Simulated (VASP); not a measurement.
# NbTe7 (P-6m2) in VASP: a series of runs, part 2 of 2

VASP 6.6.1. Earlier steps stand in the parts before.

### Step 3. Single point, PBE

This run uses another cell than the first one, of 32.26 Å³/atom.

The input, INCAR:

```
  PREC = Accurate
  ENCUT = 500
  EDIFF = 1E-6
  ISMEAR = 0
  SIGMA = 0.2
  LREAL = F
  LASPH = T
  NELM = 120
  ALGO = Normal
  ISIF = 2
  LWAVE = F
  LCHARG = F
  GGA = PE
  NBANDS = 38
  GGA_COMPAT = F
```

The input, KPOINTS:

```
regular mesh
0
Gamma
  3 3 3
```

The input, POSCAR:

```
NbTe7
1.0
    8.6364468282      0.0000000000      0.0000000000
   -4.3182234141      7.4793823517      0.0000000000
    0.0000000000      0.0000000000      3.9956655079
Nb Te
1 7
Direct
    0.0000000000      0.0000000000      0.0000000000
    0.9731838288      0.4865919144      0.0000000000
    0.5134080856      0.0268161712      0.0000000000
    0.5134080856      0.4865919144      0.0000000000
    0.1381309247      0.8618690753      0.5000000000
    0.1381309247      0.2762618494      0.5000000000
    0.7237381506      0.8618690753      0.5000000000
    0.6666666667      0.3333333333      0.5000000000
```

Potentials or basis: VASP PAW PBE potentials, release 64 (Nb_sv, Te).

Launch:

```bash
> cat potpaw_PBE.64/Nb_sv/POTCAR potpaw_PBE.64/Te/POTCAR > POTCAR
> mpirun -np 1 vasp_std > vasp.out
```

OUTCAR:

```text
PREC = Accurate
   ENCUT = 500
   EDIFF = 1E-6
   ISMEAR = 0
   LREAL = F
   LASPH = T
   NELM = 120
   ISIF = 2
   GGA = PE

 ion  position               nearest neighbor table
   1  0.000  0.000  0.000-   5 2.87   7 2.87   5 2.87   7 2.87   6 2.87   6 2.87
   2  0.973  0.487  0.000-   8 3.04   8 3.04   6 3.45   6 3.45   5 3.45   5 3.45
   3  0.513  0.027  0.000-   8 3.04   8 3.04   5 3.45   5 3.45   7 3.45   7 3.45
   4  0.513  0.487  0.000-   8 3.04   8 3.04   6 3.45   6 3.45   7 3.45   7 3.45
   5  0.138  0.862  0.500-   1 2.87   1 2.87   3 3.45   3 3.45   2 3.45   2 3.45   7 3.58   6 3.58

   6  0.138  0.276  0.500-   1 2.87   1 2.87   4 3.45   2 3.45   2 3.45   4 3.45   7 3.58   5 3.58

[... 442 lines left out ...]
  in kB       -0.5490438     -0.5490438     -2.2810836      0.0000000      0.0000000      0.0000000
  external PRESSURE =      -1.1263904 kB  Pullay stress =       0.0000000 kB

 VOLUME and BASIS-vectors are now :
 -----------------------------------------------------------------------------
  energy-cutoff  :      500.00
  volume of cell :      258.10
      direct lattice vectors                 reciprocal lattice vectors
     8.636446828  0.000000000  0.000000000     0.115788358  0.066850440  0.000000000
    -4.318223414  7.479382352  0.000000000     0.000000000  0.133700880  0.000000000
     0.000000000  0.000000000  3.995665508     0.000000000  0.000000000  0.250271200

 POSITION                                       TOTAL-FORCE (eV/Angst)
 -----------------------------------------------------------------------------------
      0.00000      0.00000      0.00000        -0.000000      0.000000     -0.000000
      6.30364      3.63941      0.00000         0.006866      0.003964      0.000000
      4.31822      0.20057      0.00000        -0.000000     -0.007929     -0.000000
      2.33281      3.63941      0.00000        -0.006866      0.003964      0.000000
     -2.52878      6.44625      1.99783         0.034743     -0.020059      0.000000
      0.00000      2.06627      1.99783        -0.000000      0.040118     -0.000000
      2.52878      6.44625      1.99783        -0.034743     -0.020059      0.000000
      4.31822      2.49313      1.99783        -0.000000      0.000000     -0.000000
 -----------------------------------------------------------------------------------
    total drift:                                0.000000     -0.000000      0.000000

  FREE ENERGIE OF THE ION-ELECTRON SYSTEM (eV)
  ---------------------------------------------------
  free  energy   TOTEN  =       -30.6874280274 eV

  energy  without entropy=      -30.4691058369  energy(sigma->0) =      -30.57826693
```

OSZICAR:

```text
N       E                     dE             d eps       ncg     rms          rms(c)
DAV:   1     0.327121278252E+03    0.32712E+03   -0.21445E+04   472   0.117E+03
DAV:   2    -0.410894701086E+01   -0.33123E+03   -0.32335E+03   624   0.260E+02
DAV:   3    -0.302111320104E+02   -0.26102E+02   -0.25366E+02   648   0.692E+01
DAV:   4    -0.316788686449E+02   -0.14677E+01   -0.14500E+01   754   0.185E+01
DAV:   5    -0.317141184530E+02   -0.35250E-01   -0.35139E-01   646   0.210E+00    0.177E+01
DAV:   6    -0.325756565307E+02   -0.86154E+00   -0.16905E+01   698   0.133E+01    0.152E+01
DAV:   7    -0.308626777228E+02    0.17130E+01   -0.22038E+01   716   0.148E+01    0.852E+00
DAV:   8    -0.307090796045E+02    0.15360E+00   -0.87676E-01   580   0.359E+00    0.379E+00
DAV:   9    -0.306890053459E+02    0.20074E-01   -0.17898E-01   794   0.199E+00    0.111E+00
DAV:  10    -0.306872742838E+02    0.17311E-02   -0.12297E-02   526   0.518E-01    0.507E-01
DAV:  11    -0.306874362657E+02   -0.16198E-03   -0.22163E-03   652   0.211E-01    0.133E-01
DAV:  12    -0.306874091438E+02    0.27122E-04   -0.35985E-04   500   0.794E-02    0.698E-02
DAV:  13    -0.306874205658E+02   -0.11422E-04   -0.57053E-05   564   0.437E-02    0.237E-02
DAV:  14    -0.306874248571E+02   -0.42913E-05   -0.82006E-06   592   0.132E-02    0.950E-03
DAV:  15    -0.306874277367E+02   -0.28796E-05   -0.27102E-06   416   0.716E-03    0.746E-03
DAV:  16    -0.306874280274E+02   -0.29068E-06   -0.28141E-07   330   0.348E-03
   1 F= -.30687428E+02 E0= -.30578267E+02  d E =-.218322E+00
```

It took 2.1 min on 1 thread of Intel Xeon 8481C, shared host; peak memory 0.35 GiB.

Results:

```yaml
Free_energy: -30.6874 eV
Pressure: -0.1 GPa
Largest_force: 0.040 eV/Å
Band_gap_on_the_k_mesh: zero (an odd number of electrons rules out a gap without spin polarisation)
```

Forces on the atoms (eV/Å):
```
Nb   0.000  0.000  0.000
Te   0.007  0.004  0.000
Te   0.000 -0.008  0.000
Te  -0.007  0.004  0.000
Te   0.035 -0.020  0.000
Te   0.000  0.040  0.000
Te  -0.035 -0.020  0.000
Te   0.000  0.000  0.000
```

Stress tensor (GPa, compression positive):
```
-0.05  0.00  0.00
 0.00 -0.05  0.00
 0.00  0.00 -0.23
```

Caveat: the k points lie up to 0.52 Å⁻¹ apart, too coarse for converged energies and pressures of a metal; spin-orbit coupling is left out, which moves the levels of the heavy elements; an odd number of electrons without spin polarisation forces a metal; a magnetic or distorted state may lie lower.

### Step 4. Single point, PBE

This run uses another cell than the first one, of 30.85 Å³/atom.

The input, INCAR:

```
SYSTEM = NbTe7
PREC = Accurate ; ENCUT = 500
EDIFF = 1E-6 ; ISMEAR = 0
SIGMA = 0.2 ; LREAL = .FALSE.
LASPH = .TRUE. ; NELM = 120
ALGO = Normal ; ISIF = 2
LWAVE = .FALSE. ; LCHARG = .FALSE.
GGA = PE ; NBANDS = 38
GGA_COMPAT = .FALSE.
```

The input, KPOINTS:

```
Automatic mesh
0
G
  5 5 1
  0 0 0
```

The input, POSCAR:

```
NbTe7
1.0
    3.9276637349      0.0000000000      0.0000000000
   -1.9638318675      3.4014565720      0.0000000000
    0.0000000000      0.0000000000     18.4753038633
Nb Te
1 7
Direct
    0.0000000000      0.0000000000      0.0000000000
    0.3333333333      0.6666666667      0.9058753805
    0.3333333333      0.6666666667      0.0941246195
    0.6666666667      0.3333333333      0.2689170489
    0.6666666667      0.3333333333      0.7310829511
    0.0000000000      0.0000000000      0.6212984705
    0.0000000000      0.0000000000      0.3787015295
    0.3333333333      0.6666666667      0.5000000000
```

Potentials or basis: VASP PAW PBE potentials, release 64 (Nb_sv, Te).

Launch:

```bash
> cat potpaw_PBE.64/Nb_sv/POTCAR potpaw_PBE.64/Te/POTCAR > POTCAR
> mpirun -np 1 vasp_std > vasp.out
```

OUTCAR:

```text
SYSTEM = NbTe7
   PREC = Accurate
   ENCUT = 500
   EDIFF = 1E-6
   ISMEAR = 0
   LREAL = .FALSE.
   LASPH = .TRUE.
   NELM = 120
   ISIF = 2
   GGA = PE

 ion  position               nearest neighbor table
   1  0.000  0.000  0.000-   2 2.86   3 2.86   2 2.86   3 2.86   2 2.86   3 2.86
   2  0.333  0.667  0.906-   1 2.86   1 2.86   1 2.86   3 3.48
   3  0.333  0.667  0.094-   1 2.86   1 2.86   1 2.86   2 3.48
   4  0.667  0.333  0.269-   7 3.04   7 3.04   7 3.04
   5  0.667  0.333  0.731-   6 3.04   6 3.04   6 3.04
   6  0.000  0.000  0.621-   5 3.04   5 3.04   5 3.04   8 3.19   8 3.19   8 3.19
   7  0.000  0.000  0.379-   4 3.04   4 3.04   4 3.04   8 3.19   8 3.19   8 3.19
   8  0.333  0.667  0.500-   6 3.19   7 3.19   6 3.19   7 3.19   6 3.19   7 3.19

  LATTYP: Found a hexagonal cell.
 ALAT       =     3.9276637349
 C/A-ratio  =     4.7038914506

  Lattice vectors:

 A1 = (   3.9276637349,   0.0000000000,   0.0000000000)
 A2 = (  -1.9638318675,   3.4014565720,   0.0000000000)
 A3 = (   0.0000000000,   0.0000000000,  18.4753038633)

Analysis of symmetry for initial positions (statically):
=====================================================================
 Subroutine PRICEL returns:
 Original cell was already a primitive cell.

 Routine SETGRP: Setting up the symmetry group for a
 hexagonal supercell.

 Subroutine GETGRP returns: Found 12 space group operations
 (whereof 12 operations were pure point group operations)
 out of a pool of 24 trial point group operations.

The static configuration has the point symmetry D_3h.

Analysis of symmetry for dynamics (positions and initial velocities):
=====================================================================
 Subroutine PRICEL returns:
 Original cell was already a primitive cell.

 Routine SETGRP: Setting up the symmetry group for a
 hexagonal supercell.

 Subroutine GETGRP returns: Found 12 space group operations
 (whereof 12 operations were pure point group operations)
 out of a pool of 24 trial point group operations.

The dynamic configuration has the point symmetry D_3h.

 Subroutine INISYM returns: Found 12 space group operations
 (whereof 12 operations are pure point group operations),
 and found     1 'primitive' translations

----------------------------------------------------------------------------------------

                                     Primitive cell

  volume of cell :     246.8260

  direct lattice vectors                    reciprocal lattice vectors
     3.927663735  0.000000000  0.000000000     0.254604281  0.146995850  0.000000000
    -1.963831867  3.401456572  0.000000000     0.000000000  0.293991700  0.000000000
     0.000000000  0.000000000 18.475303863     0.000000000  0.000000000  0.054126309

  length of vectors
     3.927663735  3.927663735 18.475303863     0.293991700  0.293991700  0.054126309

  position of ions in fractional coordinates (direct lattice)
     0.000000000  0.000000000  0.000000000
     0.333333333  0.666666667  0.905875380
     0.333333333  0.666666667  0.094124620
     0.666666667  0.333333333  0.268917049
     0.666666667  0.333333333  0.731082951
[... 40 lines left out ...]

 Following reciprocal coordinates:
            Coordinates               Weight
  0.000000  0.000000  0.000000      1.000000
  0.200000 -0.000000  0.000000      6.000000
  0.400000  0.000000  0.000000      6.000000
  0.200000  0.200000  0.000000      6.000000
  0.400000  0.200000  0.000000      6.000000
   k-points           NKPTS =      5   k-points in BZ     NKDIM =      5   number of bands    NBANDS=     38
   number of dos      NEDOS =    301   number of ions     NIONS =      8
   total plane-waves  NPLWV = 126000
   dimension x,y,z NGX =    30 NGY =   30 NGZ =  140
   dimension x,y,z NGXF=    60 NGYF=   60 NGZF=  280
   ions per type =               1   7
   NGX,Y,Z   is equivalent  to a cutoff of  12.70, 12.70, 12.60 a.u.
   NGXF,Y,Z  is equivalent  to a cutoff of  25.40, 25.40, 25.20 a.u.
 SYSTEM =  NbTe7
   PREC   = accura    normal or accurate (medium, high low for compatibility)
   ISTART =      0    job   : 0-new  1-cont  2-samecut
   ICHARG =      2    charge: 1-file 2-atom 10-const
   ISPIN  =      1    spin polarized calculation?
   LNONCOLLINEAR =      F non collinear calculations
   LSORBIT =      F    spin-orbit coupling
   LASPH  =      T    aspherical Exc in radial PAW
   ENCUT  =  500.0 eV  36.75 Ry    6.06 a.u.   7.16  7.16 33.68*2*pi/ulx,y,z
   NELM   =    120;   NELMIN=  2; NELMDL= -5     # of ELM steps
   EDIFF  = 0.1E-05   stopping-criterion for ELM
   LREAL  =      F    real-space projection
   EDIFFG = 0.1E-04   stopping-criterion for IOM
   NSW    =      0    number of steps for IOM
   IBRION =     -1    ionic relax: 0-MD 1-quasi-New 2-CG
   NFREE  =      0    steps in history (QN), initial steepest desc. (CG)
   ISIF   =      2    stress and relaxation
   ISYM   =      2    0-nonsym 1-usesym 2-fastsym
   POTIM  = 0.5000    time-step for ionic-motion
   TEBEG  =    0.0;   TEEND  =   0.0 temperature during run
   PSTRESS=    0.0 pullay stress
   NELECT =      55.0000    total number of electrons
   NUPDOWN=      -1.0000    fix difference up-down
   EMIN   =  10.00;   EMAX   =-10.00  energy-range for DOS
   EFERMI =   0.00;   METHOD = LEGACY
   ISMEAR =     0;   SIGMA  =   0.20  broadening in eV -4-tet -1-fermi 0-gaus
   EFERMI_NEDOS =   21; number of points for ismear=-14 and -15
   IALGO  =     38    algorithm
   IMIX   =      4    mixing-type and parameters
     AMIX     =   0.40;   BMIX     =  1.00
     AMIX_MAG =   1.60;   BMIX_MAG =  1.00
  volume/ion in A,a.u.               =      30.85       208.21
  Fermi-wavevector in a.u.,A,eV,Ry     =   0.992504  1.875560 13.402603  0.985064
  Thomas-Fermi vector in A             =   2.124320
   LORBIT       =      0    0 simple, 1 ext, 2 COOP (PROOUT), +10 PAW based schemes
   GGA     = PE    functional components
   LHFCALC =     F    Hartree Fock is set to
   AEXX    =    0.0000 exact exchange contribution
   IVDW    =     0    specifies the selected vdW correction
   LEPSILON=     F    determine dielectric tensor
   LRPA    =     F    only Hartree local field effects (RPA)
 non-spin polarized calculation
 Gauss-broadening in eV      SIGMA  =   0.20
  energy-cutoff  :      500.00
  volume of cell :      246.83
 maximum number of plane-waves:      6295
 NGX is ok and might be reduce to    30
   NGX = 15   NGY = 15   NGZ = 67

 number of electron      55.0000000 magnetization

 Free energy of the ion-electron system (eV)
  ---------------------------------------------------
  ext. energy  EPLUGINS =         0.00000000
  ---------------------------------------------------
  free energy    TOTEN  =       -32.09035632 eV

  energy without entropy =      -31.92147697  energy(sigma->0) =      -32.00591664

 E-fermi :   6.7073     XC(G=0):  -9.5277

 val. band max:        6.6896367968   @ k =   0.4000   0.0000   0.0000
 cond. band min:       6.7200134874   @ k =   0.4000   0.2000   0.0000
 fundamental gap:      0.0303766906
 Fermi energy:         6.7073453587

 k-point     1 :       0.0000    0.0000    0.0000
  band No.  band energies     occupation
      1     -48.5633      2.00000
      2     -24.6004      2.00000
      3     -24.6004      2.00000
      4     -24.5887      2.00000
      5      -7.4013      2.00000
      6      -6.9559      2.00000
[... 194 lines left out ...]
     37      10.1259      0.00000
     38      11.2826      0.00000

------------------------ aborting loop because EDIFF is reached ----------------------------------------

  FORCE on cell =-STRESS in cart. coord.  units (eV):
  Direction    XX          YY          ZZ          XY          YZ          ZX
  --------------------------------------------------------------------------------------
  -------------------------------------------------------------------------------------
  Total       -0.2558853     -0.2558853     -0.0388200      0.0000000     -0.0000000     -0.0000000
  in kB       -1.6609829     -1.6609829     -0.2519855      0.0000000     -0.0000000     -0.0000000
  external PRESSURE =      -1.1913171 kB  Pullay stress =       0.0000000 kB

 VOLUME and BASIS-vectors are now :
 -----------------------------------------------------------------------------
  energy-cutoff  :      500.00
  volume of cell :      246.83
      direct lattice vectors                 reciprocal lattice vectors
     3.927663735  0.000000000  0.000000000     0.254604281  0.146995850  0.000000000
    -1.963831867  3.401456572  0.000000000     0.000000000  0.293991700  0.000000000
     0.000000000  0.000000000 18.475303863     0.000000000  0.000000000  0.054126309

 POSITION                                       TOTAL-FORCE (eV/Angst)
 -----------------------------------------------------------------------------------
      0.00000      0.00000      0.00000         0.000000     -0.000000      0.000000
     -0.00000      2.26764     16.73632        -0.000000     -0.000000     -0.025927
     -0.00000      2.26764      1.73898        -0.000000     -0.000000      0.025927
      1.96383      1.13382      4.96832        -0.000000      0.000000     -0.081150
      1.96383      1.13382     13.50698        -0.000000      0.000000      0.081150
      0.00000      0.00000     11.47868         0.000000      0.000000     -0.032095
      0.00000      0.00000      6.99663         0.000000      0.000000      0.032095
     -0.00000      2.26764      9.23765         0.000000      0.000000      0.000000
 -----------------------------------------------------------------------------------
    total drift:                                0.000000     -0.000000     -0.000000

  FREE ENERGIE OF THE ION-ELECTRON SYSTEM (eV)
  ---------------------------------------------------
  free  energy   TOTEN  =       -32.0903563164 eV

  energy  without entropy=      -31.9214769672  energy(sigma->0) =      -32.00591664
```

It took 99 s on 1 thread of Intel Xeon 8481C, shared host; peak memory 0.35 GiB.

Results:

| Item | Value |
| --- | --- |
| Free energy | -32.0904 eV |
| Pressure | -0.1 GPa |
| Largest force | 0.081 eV/Å |
| Band gap on the k mesh | zero (an odd number of electrons rules out a gap without spin polarisation) |

Forces in eV/Å, atoms in the order of the input:
```
Nb   0.000  0.000  0.000
Te   0.000  0.000 -0.026
Te   0.000  0.000  0.026
Te   0.000  0.000 -0.081
Te   0.000  0.000  0.081
Te   0.000  0.000 -0.032
Te   0.000  0.000  0.032
Te   0.000  0.000  0.000
```

Stress tensor (GPa, compression positive):
```
-0.17  0.00  0.00
 0.00 -0.17  0.00
 0.00  0.00 -0.03
```

Levels at points of the mesh, in eV from the Fermi level:
```tsv
k point	band 25	band 26	band 27	band 28	band 29	band 30
(0.00, 0.00, 0.00)	-0.32	0.30	0.31	0.61	0.61	1.06
```

Caveat: the k points lie up to 0.37 Å⁻¹ apart, too coarse for converged energies and pressures of a metal; spin-orbit coupling is left out, which moves the levels of the heavy elements; this functional lacks dispersion, which binds layers or chains, so the pressure and a relaxed spacing across them are unreliable; an odd number of electrons without spin polarisation forces a metal; a magnetic or distorted state may lie lower.

### Step 5. Summary

| cell | k mesh | gap on the mesh (eV) | pressure (GPa) | largest force (eV/Å) |
| --- | --- | --- | --- | --- |
| a = 8.533, b = 8.533, c = 4.014 Å, angles 90.0, 90.0, 120.0°, 8 atoms, atomic positions A | 3 × 3 × 3 | none | 0.0 | 0.01 |
| a = 8.636, b = 8.636, c = 3.996 Å, angles 90.0, 90.0, 120.0°, 8 atoms, atomic positions B | 3 × 3 × 3 | none | -0.1 | 0.04 |
| a = 3.928, b = 3.928, c = 18.475 Å, angles 90.0, 90.0, 120.0°, 8 atoms, atomic positions C | 5 × 5 × 1 | none | -0.1 | 0.08 |

Alike in all rows: task single point; level PBE; potentials or basis VASP PAW PBE potentials, release 64 (Nb_sv, Te); no spin polarisation; cutoff (eV) 500; smearing gaussian 0.2 eV.

Caveats: all runs use coarse meshes; spin-orbit coupling is left out, which moves the levels of the heavy elements; an odd number of electrons without spin polarisation forces a metal; a magnetic or distorted state may lie lower; this functional lacks dispersion, which binds layers or chains, so the pressure and a relaxed spacing across them are unreliable (at least some runs).

Total energies depend on the potentials used, so only differences within one code and one set of settings carry meaning.

The gap in the log of VASP goes by the Fermi energy; the results here count the filled bands.